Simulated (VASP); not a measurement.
# CsCl (Fm-3m) in VASP: notebook

CsCl is run at these levels: LDA, PBE; tasks: single point.

All numbers are computed with VASP 6.6.1; they aren't measurements. Logs are shortened: lines on timing, memory, paths and dates and some standing lists are left out, and cuts for length are marked.

### Step 1. The cell of the first run

It takes space group Fm-3m (No. 225, cubic). The conventional cell has a = 7.013 Å, b = 7.013 Å, c = 7.013 Å, α = 90.00°, β = 90.00°, γ = 90.00°. Within 4.6 Å of Cs (site symmetry m-3m) lie 6 Cl at 3.51 Å. Within 4.6 Å of Cl (site symmetry m-3m) lie 6 Cs at 3.51 Å.

### Step 2. Single point, LDA, non-collinear spin, zero start, spin-orbit coupling

INCAR

```
SYSTEM = CsCl
ALGO = Normal
EDIFF = 1E-6
ENCUT = 500
GGA_COMPAT = .FALSE.
ISIF = 2
ISMEAR = -1
ISYM = -1
LASPH = .TRUE.
LCHARG = .FALSE.
LNONCOLLINEAR = .TRUE.
LORBIT = 11
LORBMOM = .TRUE.
LREAL = .FALSE.
LSORBIT = .TRUE.
LWAVE = .FALSE.
MAGMOM = 0 0 0 0 0 0
NBANDS = 28
NELM = 200
PREC = Accurate
SIGMA = 0.08617333262145177
```

KPOINTS

```
Automatic mesh
0
Gamma
  2 2 2
  0.5 0.5 0.5
```

POSCAR

```
CsCl
1.0
    0.0000000000      3.5065508129      3.5065508129
    3.5065508129      0.0000000000      3.5065508129
    3.5065508129      3.5065508129      0.0000000000
Cs Cl
1 1
Direct
    0.0000000000      0.0000000000      0.0000000000
    0.5000000000      0.5000000000      0.5000000000
```

Potentials or basis: VASP PAW LDA potentials, release 64 (Cs_sv, Cl).

On the command line:

```sh
cat potpaw_LDA.64/Cs_sv/POTCAR potpaw_LDA.64/Cl/POTCAR > POTCAR
mpirun -np 1 vasp_ncl > vasp.out
```

OUTCAR:

```text
SYSTEM = CsCl
   EDIFF = 1E-6
   ENCUT = 500
   ISIF = 2
   ISMEAR = -1
   ISYM = -1
   LASPH = .TRUE.
   LNONCOLLINEAR = .TRUE.
   LORBIT = 11
   LREAL = .FALSE.
   LSORBIT = .TRUE.
   NELM = 200
   PREC = Accurate

 ion  position               nearest neighbor table
   1  0.000  0.000  0.000-
   2  0.500  0.500  0.500-

IMPORTANT INFORMATION: All symmetrisations will be switched off!
NOSYMM: (Re-)initialisation of all symmetry stuff for point group C_1.

----------------------------------------------------------------------------------------

                                     Primitive cell

  volume of cell :      86.2324

  direct lattice vectors                    reciprocal lattice vectors
     0.000000000  3.506550813  3.506550813    -0.142590262  0.142590262  0.142590262
     3.506550813  0.000000000  3.506550813     0.142590262 -0.142590262  0.142590262
     3.506550813  3.506550813  0.000000000     0.142590262  0.142590262 -0.142590262

  length of vectors
     4.959011717  4.959011717  4.959011717     0.246973579  0.246973579  0.246973579

  position of ions in fractional coordinates (direct lattice)
     0.000000000  0.000000000  0.000000000
     0.500000000  0.500000000  0.500000000

  ion indices of the primitive-cell ions
   primitive index   ion index
                 1           1
                 2           2

----------------------------------------------------------------------------------------

 KPOINTS: Automatic mesh

Automatic generation of k-mesh.
 Grid dimensions read from file:
 generate k-points for:    2    2    2

 Generating k-lattice:

  Cartesian coordinates                     Fractional coordinates (reciprocal lattice)
    -0.071295131  0.071295131  0.071295131     0.500000000  0.000000000  0.000000000
     0.071295131 -0.071295131  0.071295131     0.000000000  0.500000000  0.000000000
     0.071295131  0.071295131 -0.071295131     0.000000000  0.000000000  0.500000000

  Length of vectors
     0.123486789  0.123486789  0.123486789

  Shift w.r.t. Gamma in fractional coordinates (k-lattice)
     0.500000000  0.500000000  0.500000000

 Subroutine IBZKPT returns following result:
 ===========================================

 Found      8 irreducible k-points:

 Following reciprocal coordinates:
            Coordinates               Weight
  0.250000  0.250000  0.250000      1.000000
 -0.250000  0.250000  0.250000      1.000000
  0.250000 -0.250000  0.250000      1.000000
 -0.250000 -0.250000  0.250000      1.000000
  0.250000  0.250000 -0.250000      1.000000
 -0.250000  0.250000 -0.250000      1.000000
  0.250000 -0.250000 -0.250000      1.000000
 -0.250000 -0.250000 -0.250000      1.000000
   k-points           NKPTS =      8   k-points in BZ     NKDIM =      8   number of bands    NBANDS=     28
   number of dos      NEDOS =    301   number of ions     NIONS =      2
   total plane-waves  NPLWV =  46656
   dimension x,y,z NGX =    36 NGY =   36 NGZ =   36
   dimension x,y,z NGXF=    72 NGYF=   72 NGZF=   72
   ions per type =               1   1
   NGX,Y,Z   is equivalent  to a cutoff of  12.07, 12.07, 12.07 a.u.
   NGXF,Y,Z  is equivalent  to a cutoff of  24.14, 24.14, 24.14 a.u.
 SYSTEM =  CsCl
   PREC   = accura    normal or accurate (medium, high low for compatibility)
   ISTART =      0    job   : 0-new  1-cont  2-samecut
   ICHARG =      2    charge: 1-file 2-atom 10-const
   ISPIN  =      1    spin polarized calculation?
   LNONCOLLINEAR =      T non collinear calculations
   LSORBIT =      T    spin-orbit coupling
   LASPH  =      T    aspherical Exc in radial PAW
   ENCUT  =  500.0 eV  36.75 Ry    6.06 a.u.   9.04  9.04  9.04*2*pi/ulx,y,z
   NELM   =    200;   NELMIN=  2; NELMDL= -5     # of ELM steps
   EDIFF  = 0.1E-05   stopping-criterion for ELM
   LREAL  =      F    real-space projection
   EDIFFG = 0.1E-04   stopping-criterion for IOM
   NSW    =      0    number of steps for IOM
   IBRION =     -1    ionic relax: 0-MD 1-quasi-New 2-CG
   NFREE  =      0    steps in history (QN), initial steepest desc. (CG)
   ISIF   =      2    stress and relaxation
   ISYM   =     -1    0-nonsym 1-usesym 2-fastsym
   POTIM  = 0.5000    time-step for ionic-motion
   TEBEG  =    0.0;   TEEND  =   0.0 temperature during run
[... 35 lines left out ...]
  ---------------------------------------------------
  ext. energy  EPLUGINS =         0.00000000
  ---------------------------------------------------
  free energy    TOTEN  =        -7.36900843 eV

  energy without entropy =       -7.36900843  energy(sigma->0) =       -7.36900843

 E-fermi :   0.2259     XC(G=0):  -7.6305

 val. band max:       -1.9344464848   @ k =  -0.2500   0.2500  -0.2500
 cond. band min:       3.9025114471   @ k =   0.2500   0.2500   0.2500
 fundamental gap:      5.8369579319
 Fermi energy:         0.2259085916

 k-point     1 :       0.2500    0.2500    0.2500
  band No.  band energies     occupation
      1     -20.6571      1.00000
      2     -20.6571      1.00000
      3     -13.5953      1.00000
      4     -13.5953      1.00000
      5      -8.4899      1.00000
      6      -8.4899      1.00000
[... 237 lines left out ...]
     27       6.8401      0.00000
     28       6.8401      0.00000

------------------------ aborting loop because EDIFF is reached ----------------------------------------

  FORCE on cell =-STRESS in cart. coord.  units (eV):
  Direction    XX          YY          ZZ          XY          YZ          ZX
  --------------------------------------------------------------------------------------
  -------------------------------------------------------------------------------------
  Total       -0.9973675     -0.9973670     -0.9973677     -0.0138507     -0.0138504     -0.0138498
  in kB      -18.5308518    -18.5308424    -18.5308566     -0.2573419     -0.2573377     -0.2573262
  external PRESSURE =     -18.5308503 kB  Pullay stress =       0.0000000 kB

 VOLUME and BASIS-vectors are now :
 -----------------------------------------------------------------------------
  energy-cutoff  :      500.00
  volume of cell :       86.23
      direct lattice vectors                 reciprocal lattice vectors
     0.000000000  3.506550813  3.506550813    -0.142590262  0.142590262  0.142590262
     3.506550813  0.000000000  3.506550813     0.142590262 -0.142590262  0.142590262
     3.506550813  3.506550813  0.000000000     0.142590262  0.142590262 -0.142590262

 POSITION                                       TOTAL-FORCE (eV/Angst)
 -----------------------------------------------------------------------------------
      0.00000      0.00000      0.00000         0.000000     -0.000000      0.000000
      3.50655      3.50655      3.50655        -0.000000      0.000000     -0.000000
 -----------------------------------------------------------------------------------
    total drift:                               -0.000000      0.000000      0.000000

  FREE ENERGIE OF THE ION-ELECTRON SYSTEM (eV)
  ---------------------------------------------------
  free  energy   TOTEN  =        -7.3690084254 eV

  energy  without entropy=       -7.3690084253  energy(sigma->0) =       -7.36900843

 orbital moment (x)

 # of ion     p       d       tot
 ----------------------------------------
  1        -0.000  -0.000  -0.000
  2         0.000   0.000   0.000
 ----------------------------------------
           -0.000  -0.000  -0.000

 orbital moment (y)

 # of ion     p       d       tot
 ----------------------------------------
  1        -0.000  -0.000  -0.000
  2        -0.000   0.000  -0.000
 ----------------------------------------
           -0.000  -0.000  -0.000

 orbital moment (z)

 # of ion     p       d       tot
 ----------------------------------------
  1         0.000   0.000   0.000
  2        -0.000   0.000  -0.000
 ----------------------------------------
            0.000   0.000   0.000

 Spin-Orbit-Coupling matrix elements

 Ion:    1  E_soc:     -0.2957045
 l=   1
     0.0000000    -0.0492579    -0.0492579
    -0.0492579     0.0000000    -0.0492579
    -0.0492579    -0.0492579     0.0000000
 l=   2
     0.0000000     0.0000002     0.0000000     0.0000002    -0.0000264
     0.0000002     0.0000000    -0.0000198     0.0000002    -0.0000066
     0.0000000    -0.0000198     0.0000000    -0.0000198     0.0000000
     0.0000002     0.0000002    -0.0000198     0.0000000    -0.0000066
    -0.0000264    -0.0000066     0.0000000    -0.0000066     0.0000000
 l=   3
     0.0000000     0.0000000     0.0000000     0.0000000     0.0000000     0.0000000     0.0000000
     0.0000000     0.0000000     0.0000000     0.0000000     0.0000000     0.0000000     0.0000000
     0.0000000     0.0000000     0.0000000     0.0000000     0.0000000     0.0000000     0.0000000
     0.0000000     0.0000000     0.0000000     0.0000000     0.0000000     0.0000000     0.0000000
     0.0000000     0.0000000     0.0000000     0.0000000     0.0000000     0.0000000     0.0000000
     0.0000000     0.0000000     0.0000000     0.0000000     0.0000000     0.0000000     0.0000000
     0.0000000     0.0000000     0.0000000     0.0000000     0.0000000     0.0000000     0.0000000

 Ion:    2  E_soc:     -0.0035306
 l=   1
     0.0000000    -0.0005884    -0.0005884
    -0.0005884     0.0000000    -0.0005884
    -0.0005884    -0.0005884     0.0000000
 l=   2
     0.0000000     0.0000000     0.0000000     0.0000000     0.0000000
     0.0000000     0.0000000     0.0000000     0.0000000     0.0000000
     0.0000000     0.0000000     0.0000000     0.0000000     0.0000000
     0.0000000     0.0000000     0.0000000     0.0000000     0.0000000
     0.0000000     0.0000000     0.0000000     0.0000000     0.0000000
 l=   3
     0.0000000     0.0000000     0.0000000     0.0000000     0.0000000     0.0000000     0.0000000
     0.0000000     0.0000000     0.0000000     0.0000000     0.0000000     0.0000000     0.0000000
     0.0000000     0.0000000     0.0000000     0.0000000     0.0000000     0.0000000     0.0000000
     0.0000000     0.0000000     0.0000000     0.0000000     0.0000000     0.0000000     0.0000000
     0.0000000     0.0000000     0.0000000     0.0000000     0.0000000     0.0000000     0.0000000
     0.0000000     0.0000000     0.0000000     0.0000000     0.0000000     0.0000000     0.0000000
     0.0000000     0.0000000     0.0000000     0.0000000     0.0000000     0.0000000     0.0000000

 total charge

# of ion       s       p       d       tot
------------------------------------------
    1        1.830   4.681   0.030   6.542
    2        1.588   3.512   0.000   5.099
--------------------------------------------------
tot          3.418   8.193   0.030  11.641

 magnetization (x)

# of ion       s       p       d       tot
------------------------------------------
    1       -0.000  -0.000   0.000  -0.000
    2        0.000  -0.000   0.000  -0.000
--------------------------------------------------
tot         -0.000  -0.000   0.000  -0.000

 magnetization (y)

# of ion       s       p       d       tot
------------------------------------------
    1        0.000   0.000   0.000   0.000
    2       -0.000  -0.000   0.000  -0.000
--------------------------------------------------
tot          0.000  -0.000   0.000  -0.000

 magnetization (z)

# of ion       s       p       d       tot
------------------------------------------
    1        0.000   0.000   0.000   0.000
    2        0.000  -0.000   0.000  -0.000
--------------------------------------------------
tot          0.000  -0.000   0.000   0.000
```

It took 24 s on 1 thread of Intel Xeon 6975P-C (Granite Rapids), shared host; peak memory 0.29 GiB.

Results:

```yaml
Free_energy: -7.3690 eV
Pressure: -1.9 GPa
Net_moment: 0.00 μB per cell
Valence_electrons_inside_the_program's_atomic_spheres: Cs 6.54; Cl 5.10
```

Moments on the atoms (μB; x, y, z):
```
Cs  0.00 0.00 0.00
Cl  0.00 0.00 0.00
```

Caveat: the k points lie up to 0.78 Å⁻¹ apart.

[end of part 1 of 2]
